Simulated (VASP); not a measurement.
# H11C2NO4 in VASP: single point with PBE+D3(BJ)

Aim: the single point of H11C2NO4 with PBE+D3(BJ).

Program: VASP 6.6.1. These are calculated values, not measurements. Logs are shortened: lines on timing, memory, paths and dates and some standing lists are left out, and cuts for length are marked.

### Step 1. The cell of the first run

The cell holds a disordered packing, 18 atoms: a = 5.915 Å, b = 5.915 Å, c = 5.915 Å, α = 90.00°, β = 90.00°, γ = 90.00°.

### Step 2. Single point, PBE+D3(BJ)

INCAR

```
ALGO = Normal
EDIFF = 1E-6
ENCUT = 1000
GGA = PE
GGA_COMPAT = False
ISIF = 2
ISMEAR = -1
IVDW = 12
LASPH = True
LCHARG = False
LREAL = Auto
LWAVE = False
NBANDS = 39
NELM = 120
PREC = Accurate
SIGMA = 0.05
```

KPOINTS

```
k-points
0
Gamma
  1 1 1
```

POSCAR

```
H11C2NO4
1.0
    5.9154820000      0.0000000000      0.0000000000
    0.0000000000      5.9154820000      0.0000000000
    0.0000000000      0.0000000000      5.9154820000
O H C N
4 11 2 1
Direct
    0.8733354273      0.9666667906      0.3536144646
    0.0958332728      0.6905777078      0.9739696613
    0.3592099511      0.0701887014      0.9074154904
    0.7320958799      0.3523127955      0.8093507849
    0.9042204845      0.8714082808      0.2177506415
    1.0138649733      1.0570905296      0.3654478198
    0.2223149356      0.7980414783      0.9832842024
    0.1008878059      0.6413002356      0.8188174691
    0.3277332261      0.1579245783      0.7725997645
    0.5151228590      0.1286792860      0.9153776480
    0.8169579419      0.4543163178      0.9021411949
    0.8496180024      0.3190441624      0.6967141477
    0.4899347171      0.4271334103      0.1094247265
    0.4894951924      0.6662517103      0.2927572090
    0.6777469697      0.4081324227      0.3513999366
    0.5172359581      0.4759544531      0.2825974282
    0.3219855964      0.3785321298      0.4076928981
    0.1810503354      0.3103043843      0.5255700212
```

Potentials or basis: VASP PAW PBE potentials, release 64 (O_h, H_h, C_h, N_h).

Command:

```sh
$ cat potpaw_PBE.64/O_h/POTCAR potpaw_PBE.64/H_h/POTCAR potpaw_PBE.64/C_h/POTCAR potpaw_PBE.64/N_h/POTCAR > POTCAR
$ mpirun -np 1 vasp_gam > vasp.out
```

OUTCAR:

```text
EDIFF = 1E-6
   ENCUT = 1000
   GGA = PE
   ISIF = 2
   ISMEAR = -1
   IVDW = 12
   LASPH = True
   LREAL = Auto
   NELM = 120
   PREC = Accurate
 IVDW          = 12

 ion  position               nearest neighbor table
   1  0.873  0.967  0.354-   6 0.99   5 1.00
   2  0.096  0.691  0.974-   8 0.96   7 0.98
   3  0.359  0.070  0.907-   9 0.97  10 0.99
   4  0.732  0.352  0.809-  11 0.96  12 0.98
   5  0.904  0.871  0.218-   1 1.00
   6  0.014  0.057  0.365-   1 0.99
   7  0.222  0.798  0.983-   2 0.98
   8  0.101  0.641  0.819-   2 0.96
   9  0.328  0.158  0.773-   3 0.97
  10  0.515  0.129  0.915-   3 0.99
  11  0.817  0.454  0.902-   4 0.96
  12  0.850  0.319  0.697-   4 0.98
  13  0.490  0.427  0.109-  16 1.08
  14  0.489  0.666  0.293-  16 1.14
  15  0.678  0.408  0.351-  16 1.11
  16  0.517  0.476  0.283-  13 1.08  15 1.11  14 1.14  17 1.49
  17  0.322  0.379  0.408-  18 1.16  16 1.49
  18  0.181  0.310  0.526-  17 1.16

  LATTYP: Found a simple cubic cell.
 ALAT       =     5.9154820000

  Lattice vectors:

 A1 = (   5.9154820000,   0.0000000000,   0.0000000000)
 A2 = (   0.0000000000,   5.9154820000,   0.0000000000)
 A3 = (   0.0000000000,   0.0000000000,   5.9154820000)

Analysis of symmetry for initial positions (statically):
=====================================================================
 Subroutine PRICEL returns:
 Original cell was already a primitive cell.

 Routine SETGRP: Setting up the symmetry group for a
 simple cubic supercell.

 Subroutine GETGRP returns: Found  1 space group operations
 (whereof  1 operations were pure point group operations)
 out of a pool of 48 trial point group operations.

The static configuration has the point symmetry C_1 .

Analysis of symmetry for dynamics (positions and initial velocities):
=====================================================================
 Subroutine PRICEL returns:
 Original cell was already a primitive cell.

 Routine SETGRP: Setting up the symmetry group for a
 simple cubic supercell.

 Subroutine GETGRP returns: Found  1 space group operations
 (whereof  1 operations were pure point group operations)
 out of a pool of 48 trial point group operations.

The dynamic configuration has the point symmetry C_1 .

 Subroutine INISYM returns: Found  1 space group operations
 (whereof  1 operations are pure point group operations),
 and found     1 'primitive' translations

----------------------------------------------------------------------------------------

                                     Primitive cell

  volume of cell :     207.0000

  direct lattice vectors                    reciprocal lattice vectors
     5.915482000  0.000000000  0.000000000     0.169047932  0.000000000  0.000000000
     0.000000000  5.915482000  0.000000000     0.000000000  0.169047932  0.000000000
     0.000000000  0.000000000  5.915482000     0.000000000  0.000000000  0.169047932

  length of vectors
     5.915482000  5.915482000  5.915482000     0.169047932  0.169047932  0.169047932

  position of ions in fractional coordinates (direct lattice)
     0.873335427  0.966666791  0.353614465
     0.095833273  0.690577708  0.973969661
     0.359209951  0.070188701  0.907415490
     0.732095880  0.352312795  0.809350785
     0.904220485  0.871408281  0.217750641
     0.013864973  0.057090530  0.365447820
[... 10 lines left out ...]
     0.321985596  0.378532130  0.407692898
     0.181050335  0.310304384  0.525570021

  ion indices of the primitive-cell ions
   primitive index   ion index
                 1           1
                 2           2
                 3           3
                 4           4
                 5           5
                 6           6
[... 10 lines left out ...]
                17          17
                18          18

----------------------------------------------------------------------------------------

 KPOINTS: k-points

Automatic generation of k-mesh.
 Grid dimensions read from file:
 generate k-points for:    1    1    1

 Generating k-lattice:

  Cartesian coordinates                     Fractional coordinates (reciprocal lattice)
     0.169047932  0.000000000  0.000000000     1.000000000  0.000000000  0.000000000
     0.000000000  0.169047932  0.000000000     0.000000000  1.000000000  0.000000000
     0.000000000  0.000000000  0.169047932     0.000000000  0.000000000  1.000000000

  Length of vectors
     0.169047932  0.169047932  0.169047932

  Shift w.r.t. Gamma in fractional coordinates (k-lattice)
     0.000000000  0.000000000  0.000000000

 Subroutine IBZKPT returns following result:
 ===========================================

 Found      1 irreducible k-points:

 Following reciprocal coordinates:
            Coordinates               Weight
  0.000000  0.000000  0.000000      1.000000
   k-points           NKPTS =      1   k-points in BZ     NKDIM =      1   number of bands    NBANDS=     39
   number of dos      NEDOS =    301   number of ions     NIONS =     18
   total plane-waves  NPLWV = 262144
   dimension x,y,z NGX =    64 NGY =   64 NGZ =   64
   dimension x,y,z NGXF=   128 NGYF=  128 NGZF=  128
   ions per type =               4  11   2   1
   NGX,Y,Z   is equivalent  to a cutoff of  17.99, 17.99, 17.99 a.u.
   NGXF,Y,Z  is equivalent  to a cutoff of  35.97, 35.97, 35.97 a.u.
 SYSTEM =  unknown system
   PREC   = accura    normal or accurate (medium, high low for compatibility)
   ISTART =      0    job   : 0-new  1-cont  2-samecut
   ICHARG =      2    charge: 1-file 2-atom 10-const
   ISPIN  =      1    spin polarized calculation?
   LNONCOLLINEAR =      F non collinear calculations
   LSORBIT =      F    spin-orbit coupling
   LASPH  =      T    aspherical Exc in radial PAW
   ENCUT  = 1000.0 eV  73.50 Ry    8.57 a.u.  15.25 15.25 15.25*2*pi/ulx,y,z
   NELM   =    120;   NELMIN=  2; NELMDL= -5     # of ELM steps
   EDIFF  = 0.1E-05   stopping-criterion for ELM
   LREAL  =      T    real-space projection
   EDIFFG = 0.1E-04   stopping-criterion for IOM
   NSW    =      0    number of steps for IOM
   IBRION =     -1    ionic relax: 0-MD 1-quasi-New 2-CG
   NFREE  =      0    steps in history (QN), initial steepest desc. (CG)
   ISIF   =      2    stress and relaxation
   ISYM   =      2    0-nonsym 1-usesym 2-fastsym
   POTIM  = 0.5000    time-step for ionic-motion
   TEBEG  =    0.0;   TEEND  =   0.0 temperature during run
   PSTRESS=    0.0 pullay stress
   NELECT =      48.0000    total number of electrons
   NUPDOWN=      -1.0000    fix difference up-down
   EMIN   =  10.00;   EMAX   =-10.00  energy-range for DOS
   EFERMI =   0.00;   METHOD = LEGACY
   ISMEAR =    -1;   SIGMA  =   0.05  broadening in eV -4-tet -1-fermi 0-gaus
   EFERMI_NEDOS =   21; number of points for ismear=-14 and -15
   IALGO  =     38    algorithm
   IMIX   =      4    mixing-type and parameters
     AMIX     =   0.40;   BMIX     =  1.00
     AMIX_MAG =   1.60;   BMIX_MAG =  1.00
  volume/ion in A,a.u.               =      11.50        77.61
  Fermi-wavevector in a.u.,A,eV,Ry     =   1.005769  1.900629 13.763275  1.011572
  Thomas-Fermi vector in A             =   2.138470
   LORBIT       =      0    0 simple, 1 ext, 2 COOP (PROOUT), +10 PAW based schemes
   GGA     = PE    functional components
   LHFCALC =     F    Hartree Fock is set to
   AEXX    =    0.0000 exact exchange contribution
   IVDW    =    12    specifies the selected vdW correction
   LEPSILON=     F    determine dielectric tensor
   LRPA    =     F    only Hartree local field effects (RPA)
 non-spin polarized calculation
  energy-cutoff  :     1000.00
  volume of cell :      207.00
 maximum number of plane-waves:      7398
 NGX is ok and might be reduce to    64

 number of electron      48.0000000 magnetization

 Free energy of the ion-electron system (eV)
  ---------------------------------------------------
  ext. energy  EPLUGINS =         0.00000000
  ---------------------------------------------------
  free energy    TOTEN  =       -95.11387872 eV

  energy without entropy =      -95.11387872  energy(sigma->0) =      -95.11387872

 E-fermi :  -2.1027     XC(G=0):  -6.6131

 val. band max:       -3.3289500871   @ k =   0.0000   0.0000   0.0000
 cond. band min:       1.4708737205   @ k =   0.0000   0.0000   0.0000
 fundamental gap:      4.7998238075
 Fermi energy:        -2.1027286511

 k-point     1 :       0.0000    0.0000    0.0000
  band No.  band energies     occupation
      1     -22.2912      2.00000
      2     -21.9028      2.00000
      3     -21.6533      2.00000
      4     -21.0694      2.00000
      5     -20.1256      2.00000
      6     -15.8780      2.00000
[... 28 lines left out ...]
     35       7.1233      0.00000
     36       7.4428      0.00000
 [bands above 36 left out]

------------------------ aborting loop because EDIFF is reached ----------------------------------------

 Edisp (eV)   -0.66334

 E8    (eV) :    -0.1442

  FORCE on cell =-STRESS in cart. coord.  units (eV):
  Direction    XX          YY          ZZ          XY          YZ          ZX
  --------------------------------------------------------------------------------------
  -------------------------------------------------------------------------------------
  Total      -2.67084    -1.76249     1.03885     0.23407     0.35150     1.51291
  in kB     -20.67225   -13.64166     8.04069     1.81168     2.72064    11.70992
  external pressure =       -8.76 kB  Pullay stress =        0.00 kB

 VOLUME and BASIS-vectors are now :
 -----------------------------------------------------------------------------
  energy-cutoff  :     1000.00
  volume of cell :      207.00
      direct lattice vectors                 reciprocal lattice vectors
     5.915482000  0.000000000  0.000000000     0.169047932  0.000000000  0.000000000
     0.000000000  5.915482000  0.000000000     0.000000000  0.169047932  0.000000000
     0.000000000  0.000000000  5.915482000     0.000000000  0.000000000  0.169047932

 POSITION                                       TOTAL-FORCE (eV/Angst)
 -----------------------------------------------------------------------------------
      5.16620      5.71830      2.09180         0.711730     -0.347454     -0.848540
      0.56690      4.08510      5.76150        -0.025347     -0.154611      0.544835
      2.12490      0.41520      5.36780         1.064120      0.357881      0.197788
      4.33070      2.08410      4.78770         0.421178     -0.313133     -0.813418
      5.34890      5.15480      1.28810        -0.166406      0.514605      0.663776
      0.08202      0.33772      2.16180        -0.684210     -0.291978      0.101303
[... 10 lines left out ...]
      1.90470      2.23920      2.41170         1.860973      0.803838     -0.493056
      1.07100      1.83560      3.10900        -0.636431     -0.071408     -0.002382
 -----------------------------------------------------------------------------------
    total drift:                                0.000373      0.000240     -0.004360

  FREE ENERGIE OF THE ION-ELECTRON SYSTEM (eV)
  ---------------------------------------------------
  free  energy   TOTEN  =       -95.7772210729 eV

  energy  without entropy=      -95.7772210729  energy(sigma->0) =      -95.77722107
```

Wall time 94 s (1 thread of Intel Xeon Platinum 8259CL at 2.50GHz (Skylake/Cascade Lake), shared host); peak memory 0.51 GiB.

Results:

| Item | Value |
| --- | --- |
| Free energy | -95.7772 eV |
| Pressure | -0.9 GPa |
| Largest force | 2.311 eV/Å |
| Dispersion energy per atom | -0.037 eV |

Forces in eV/Å, atoms in the order of the input:
```
O    0.712 -0.347 -0.849
O   -0.025 -0.155  0.545
O    1.064  0.358  0.198
O    0.421 -0.313 -0.813
H   -0.166  0.515  0.664
H   -0.684 -0.292  0.101
H   -0.191  0.276 -0.277
H    0.065  0.008 -0.413
H   -1.138 -0.143 -0.462
H    0.191 -0.541  0.563
H    0.120  0.555  0.818
H   -0.330 -0.388  0.016
H    0.149 -0.123 -0.658
H    0.746 -1.077  0.118
H   -0.170  0.342 -0.076
C   -1.987  0.593  1.019
C    1.861  0.804 -0.493
N   -0.636 -0.071 -0.002
```

Levels at points of the mesh, in eV from the Fermi level:
```
           k point  band 21  band 22  band 23  band 24  band 25  band 26  band 27  band 28
(0.00, 0.00, 0.00)    -2.10    -1.85    -1.61    -1.23     3.57     4.51     4.58     6.53
```

Caveat: the k points lie up to 1.06 Å⁻¹ apart, too coarse for converged energies, forces and pressures.
